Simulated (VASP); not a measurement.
# Be3Si in VASP: a series of runs, part 2 of 2

VASP 6.6.1.

## 4. Single point, PBE (atoms moved at random)

INCAR reads:

```
PREC = Accurate
ENCUT = 520
EDIFF = 1E-6
ISMEAR = -1
SIGMA = 0.05
LREAL = F
LASPH = T
NELM = 60
ALGO = Fast
ISIF = 2
LWAVE = F
LCHARG = F
GGA = PE
NBANDS = 13
```

KPOINTS reads:

```
regular mesh
0
Gamma
  11 11 11
```

POSCAR reads:

```
Be3Si
1.0
   -1.7055660000      1.7055660000      3.4231330000
    1.7055660000     -1.7055660000      3.4231330000
    1.7055660000      1.7055660000     -3.4231330000
Si Be
1 3
Direct
   -0.0087610000      0.0028260000     -0.0031370000
    0.4963370000      0.5046730000      0.0058320000
    0.2535590000      0.7455400000      0.4821410000
    0.7458840000      0.2511070000      0.4927950000
```

Potentials or basis: VASP PAW PBE potentials, release 64 (Si, Be).

Launch:

```bash
> cat potpaw_PBE.64/Si/POTCAR potpaw_PBE.64/Be/POTCAR > POTCAR
> mpirun -np 1 vasp_std > vasp.out
```

OUTCAR:

```text
PREC = Accurate
   ENCUT = 520
   EDIFF = 1E-6
   ISMEAR = -1
   LREAL = F
   LASPH = T
   NELM = 60
   ISIF = 2
   GGA = PE

 ion  position               nearest neighbor table
   1  0.991  0.003  0.997-   3 2.36   3 2.38   4 2.39   2 2.39   2 2.40   4 2.41   2 2.42   3 2.42
                             4 2.43   2 2.43   4 2.44   3 2.51
   2  0.496  0.505  0.006-   3 2.32   4 2.38   1 2.39   1 2.40   1 2.42   1 2.43
   3  0.254  0.746  0.482-   2 2.32   1 2.36   1 2.38   4 2.38   4 2.39   1 2.42   1 2.51
   4  0.746  0.251  0.493-   3 2.38   2 2.38   1 2.39   3 2.39   1 2.41   1 2.43   1 2.44

  LATTYP: Found a body centered tetragonal cell.
 ALAT       =     3.4111320000
 C/A-ratio  =     2.0070363738

  Lattice vectors:

 A1 = (  -1.7055660000,   1.7055660000,   3.4231330000)
 A2 = (   1.7055660000,  -1.7055660000,   3.4231330000)
 A3 = (   1.7055660000,   1.7055660000,  -3.4231330000)

Analysis of symmetry for initial positions (statically):
=====================================================================
 Subroutine PRICEL returns:
 Original cell was already a primitive cell.

 Routine SETGRP: Setting up the symmetry group for a
 body centered tetragonal supercell.

 Subroutine GETGRP returns: Found  1 space group operations
 (whereof  1 operations were pure point group operations)
 out of a pool of 16 trial point group operations.

The static configuration has the point symmetry C_1 .

Analysis of symmetry for dynamics (positions and initial velocities):
=====================================================================
 Subroutine PRICEL returns:
 Original cell was already a primitive cell.

 Routine SETGRP: Setting up the symmetry group for a
 body centered tetragonal supercell.

 Subroutine GETGRP returns: Found  1 space group operations
 (whereof  1 operations were pure point group operations)
 out of a pool of 16 trial point group operations.

The dynamic configuration has the point symmetry C_1 .

 Subroutine INISYM returns: Found  1 space group operations
 (whereof  1 operations are pure point group operations),
 and found     1 'primitive' translations

[... 127 lines left out ...]
   LEPSILON=     F    determine dielectric tensor
   LRPA    =     F    only Hartree local field effects (RPA)
 non-spin polarized calculation
 RMM-DIIS sequential band-by-band and
  energy-cutoff  :      520.00
  volume of cell :       39.83
 maximum number of plane-waves:      1089
   NGX = 15   NGY = 15   NGZ = 15

 number of electron      10.0000000 magnetization

 Free energy of the ion-electron system (eV)
  ---------------------------------------------------
  ext. energy  EPLUGINS =         0.00000000
  ---------------------------------------------------
  free energy    TOTEN  =       -15.63207905 eV

  energy without entropy =      -15.62348032  energy(sigma->0) =      -15.62777969

 E-fermi :   7.8993     XC(G=0): -10.6651

 val. band max:        7.8987765777   @ k =   0.0909   0.0909  -0.1818
 cond. band min:       7.9007264468   @ k =   0.1818   0.0000  -0.0909
 fundamental gap:      0.0019498692
 Fermi energy:         7.8992581018

 k-point     1 :       0.0000    0.0000    0.0000
  band No.  band energies     occupation
      1      -4.7622      2.00000
      2       4.5494      2.00000
      3       7.2531      2.00000
      4       7.2619      1.99999
      5       8.1134      0.02723
      6       8.1258      0.02130
      7       8.7184      0.00000
      8       9.1215      0.00000
      9      10.1358      0.00000
     10      12.4034      0.00000
     11      14.9325      0.00000
     12      15.4817      0.00000
     13      15.4979      0.00000
[... 354 lines left out ...]
  band No.  band energies     occupation
      1      -4.5069      2.00000
      2       4.0120      2.00000
      3       5.6969      2.00000
      4       5.9491      2.00000
      5       7.8988      1.00482
      6       8.3313      0.00035
      7       9.8206      0.00000
      8      10.7998      0.00000
      9      11.4068      0.00000
     10      13.1123      0.00000
     11      13.9385      0.00000
     12      15.4139      0.00000
     13      15.7679      0.00000

 [... further k-points ...]
[... 5 lines left out ...]
  --------------------------------------------------------------------------------------
  -------------------------------------------------------------------------------------
  Total       -0.2317986     -0.1395377     -0.1789570      0.0060098      0.0135029      0.0215611
  in kB       -9.3239622     -5.6128231     -7.1984399      0.2417427      0.5431473      0.8672845
  external PRESSURE =      -7.3784084 kB  Pullay stress =       0.0000000 kB

 VOLUME and BASIS-vectors are now :
 -----------------------------------------------------------------------------
  energy-cutoff  :      520.00
  volume of cell :       39.83
      direct lattice vectors                 reciprocal lattice vectors
    -1.705566000  1.705566000  3.423133000     0.000000000  0.293157814  0.146065023
     1.705566000 -1.705566000  3.423133000     0.293157814  0.000000000  0.146065023
     1.705566000  1.705566000 -3.423133000     0.293157814  0.293157814  0.000000000

 POSITION                                       TOTAL-FORCE (eV/Angst)
 -----------------------------------------------------------------------------------
      0.01441      3.38602     -0.00958        -0.097411      0.083560      0.194657
      0.02416     -0.00427      3.40663        -0.096016     -0.070592      0.108900
      1.66143     -0.01678      1.76962         0.184596     -0.021782     -0.278515
     -0.00338      1.68437      1.72593         0.008831      0.008814     -0.025042
 -----------------------------------------------------------------------------------
    total drift:                                0.000001     -0.000047     -0.000158

  FREE ENERGIE OF THE ION-ELECTRON SYSTEM (eV)
  ---------------------------------------------------
  free  energy   TOTEN  =       -15.6320790541 eV

  energy  without entropy=      -15.6234803189  energy(sigma->0) =      -15.62777969
```

stdout:

```text
POSCAR found type information on POSCAR SiBe
 POSCAR found :  2 types and       4 ions
 scaLAPACK will be used
 LDA part: xc-table for (Slater+PW92), standard interpolation
 POSCAR, INCAR and KPOINTS ok, starting setup
 FFT: planning ... GRIDC
 FFT: planning ... GRID_SOFT
 FFT: planning ... GRID
 WAVECAR not read
 entering main loop
```

Run time: 3 min. Hardware: 1 thread of Intel Xeon 8481C, shared host; peak memory 0.42 GiB.

Results:

```
Free energy            : -15.6321 eV
Pressure               : -0.7 GPa
Largest force          : 0.335 eV/Å
Band gap on the k mesh : zero (bands 5 and 6 overlap by 5.08 eV)
```

Forces on the atoms (eV/Å):
```
Si  -0.097  0.084  0.195
Be  -0.096 -0.071  0.109
Be   0.185 -0.022 -0.279
Be   0.009  0.009 -0.025
```

Levels at points of the mesh, in eV from the Fermi level:
| k point | band 2 | band 3 | band 4 | band 5 | band 6 | band 7 | band 8 | band 9 |
| --- | --- | --- | --- | --- | --- | --- | --- | --- |
| (0.00, 0.00, 0.00) | -3.35 | -0.65 | -0.64 | 0.21 | 0.23 | 0.82 | 1.22 | 2.24 |

Caveat: the cell differs from its parent crystal (atoms moved at random).

## 5. The runs side by side

| cell | gap on the mesh (eV) | pressure (GPa) |
| --- | --- | --- |
| a = 4.215 Å, angles 131.9, 131.9, 70.3°, 4 atoms, atomic positions A | none | -3.1 |
| a = 4.270 Å, angles 131.9, 131.9, 70.3°, 4 atoms, atomic positions A | none | -6.9 |
| a = 4.188 Å, angles 131.9, 131.9, 70.3°, 4 atoms, atomic positions B | none | -0.7 |

Alike in all rows: task single point; level PBE; potentials or basis VASP PAW PBE potentials, release 64 (Si, Be); no spin polarisation; k mesh 11 × 11 × 11; cutoff (eV) 520; smearing fermi-dirac 0.05 eV.

Caveats: the cell stands under tension (at least some runs).

Absolute energies hang on the potentials; compare differences alone.

The gap in the log of VASP goes by the Fermi energy; the results here count the filled bands.